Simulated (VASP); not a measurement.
Set up this calculation in VASP 6.6.1, as the native input.

* Task: single point
* Functional: PBE
* Potentials or basis: VASP PAW PBE potentials, release 64 (Si, F)
* Cutoff: 600 eV
* k mesh: 6 × 6 × 6
* Occupations: gaussian, width 0.2 eV
* Spin: no spin polarisation
* Dipole correction: no
* Further INCAR settings: ALGO = Normal; EDIFF = 1e-06; NBANDS = 16

The structure of SiF2 lies in POSCAR:

```
SiF2
1.0
    0.0000000000      2.7202967139      2.7202967139
    2.7202967139      0.0000000000      2.7202967139
    2.7202967139      2.7202967139      0.0000000000
Si F
1 2
Direct
    0.5000000000      0.5000000000      0.5000000000
    0.2500000000      0.2500000000      0.2500000000
    0.7500000000      0.7500000000      0.7500000000
```

The cell was generated, and may not be a known phase.

These files were run (other wordings do the same):

INCAR

```
PREC = Accurate
ENCUT = 600
EDIFF = 1E-6
ISMEAR = 0
SIGMA = 0.2
LREAL = F
LASPH = T
NELM = 120
ALGO = Normal
ISIF = 2
LWAVE = F
LCHARG = F
GGA = PE
NBANDS = 16
GGA_COMPAT = F
```

KPOINTS

```
Automatic mesh
0
Gamma
  6 6 6
```

Potentials or basis: VASP PAW PBE potentials, release 64 (Si, F).

Launch:

```console
$ cat potpaw_PBE.64/Si/POTCAR potpaw_PBE.64/F/POTCAR > POTCAR
$ mpirun -np 1 vasp_std > vasp.out
```

Results of the run:

```json
{
  "Pressure": "-0.4 GPa",
  "Band gap on the k mesh": "3.02 eV (least direct gap 3.30 eV)"
}
```

Wall time 7.7 s on 1 thread of Intel Xeon 8481C (shared host), peak memory 0.17 GiB.
